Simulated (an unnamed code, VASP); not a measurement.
# One calculation of B2As3, two programs

```xyz
5
Lattice="3.3079 0.0000 0.0000 -1.6540 2.8648 0.0000 0.0000 0.0000 8.0274" Properties=species:S:1:pos:R:3 pbc="T T T"
B     0.0000    1.9098    1.6042
B     1.6540    0.9549    6.4232
As    0.0000    0.0000    0.0000
As    0.0000    1.9098    5.5308
As    1.6540    0.9549    2.4966
```

Alike in both runs: functional PBE; k mesh 12 × 12 × 8; occupations gaussian, width 0.1 eV; no spin polarisation.

The unnamed code relaxed the structure, and its values are those at the end. VASP's run is a single point on that final structure, the one shown.

|  | VASP | unnamed code |
| --- | --- | --- |
| version | VASP 6.6.1 | unnamed code |
| potentials or method | VASP PAW PBE potentials, release 64 (B, As) | scalar-relativistic, plane waves, PAW |
| plane-wave cutoff (eV) | 520 | 420 |
| valence electrons in the cell | 21 | 51 |

```tsv
	VASP	unnamed code	unnamed code less VASP
gap on the k mesh at the Fermi level (eV)	none	none	-
pressure (GPa)	0.4	0.0	-0.35
rms of the force components (eV/Å)	0.025	0.000	-0.0247
```

A gap of «none» marks a metal or a gap that the smearing closes. With one functional, cell and mesh, what is left measures potentials, basis and numerics. VASP's potentials hold 21 valence electrons a cell and the unnamed code's 51, so a difference there can come from the potentials and not from the codes.

Run times:

|  | unnamed code | VASP |
| --- | --- | --- |
| wall time | 8.4 min | not given |
| run on | 1 thread | 1 core |
| processor | Arm Neoverse V2 | Intel Xeon Platinum 8375C (Ice Lake) |
| launch command | `dft run input.yaml --threads 1 --pin off --max-ram 2560MiB --backend cpu --events-out ev --progress --plain --runs-dir out` | `mpirun -np 1 vasp_std > vasp.out` |

Each time is that of a single run on a shared host, so it is rough. The unnamed code's time covers its whole relaxation, of 28 steps. The unnamed code was a development build. These times show the scale of the cost.
